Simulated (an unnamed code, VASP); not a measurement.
**Two plane-wave programs on Sc5Mo**

```
Sc Mo
1.0
     0.00000    4.04781    4.04781
     4.04781    0.00000    4.04781
     4.04781    4.04781    0.00000
Sc Mo
5 1
Cartesian
  3.1466 3.1466 3.1466
  4.9490 4.9490 3.1466
  4.9490 3.1466 4.9490
  3.1466 4.9490 4.9490
  6.0717 6.0717 6.0717
  2.0239 2.0239 2.0239
```

Alike in both runs: task relaxation of cell and atoms; functional PBE; k mesh 4 × 4 × 4; occupations gaussian, width 0.1 eV; no spin polarisation.

|  | VASP | unnamed code |
| --- | --- | --- |
| version | VASP 6.6.1 | unnamed code |
| potentials or method | VASP PAW PBE potentials, release 64 (Sc_sv, Mo_sv), cutoff 600 eV | scalar-relativistic, plane waves, PAW |
| valence electrons in the cell | 69 | 69 |

|  | VASP | unnamed code | unnamed code less VASP |
| --- | --- | --- | --- |
| gap on the k mesh at the Fermi level, each at its own relaxed structure (eV) | none | none | - |
| relaxed volume (Å³/atom) | 35.29 | 34.86 | -0.439 |
| relaxed cell length with the largest relative difference (Å) | 6.691 | 6.663 | -0.0279 |

A gap of «none» marks a metal or a gap that the smearing closes.

Noted on VASP's run: the volume moved by over 15 %.

Time and hardware:

- unnamed code: 48 s of wall time on 1 thread of an Arm Neoverse V1, started by `dft run input.yaml --threads 1 --pin off --max-ram 2560MiB --backend cpu --events-out ev --progress --plain --runs-dir out`.

Each run was timed once on a shared host, so it is rough. The unnamed code's time covers its whole relaxation, of 8 steps. The unnamed code was a development build.
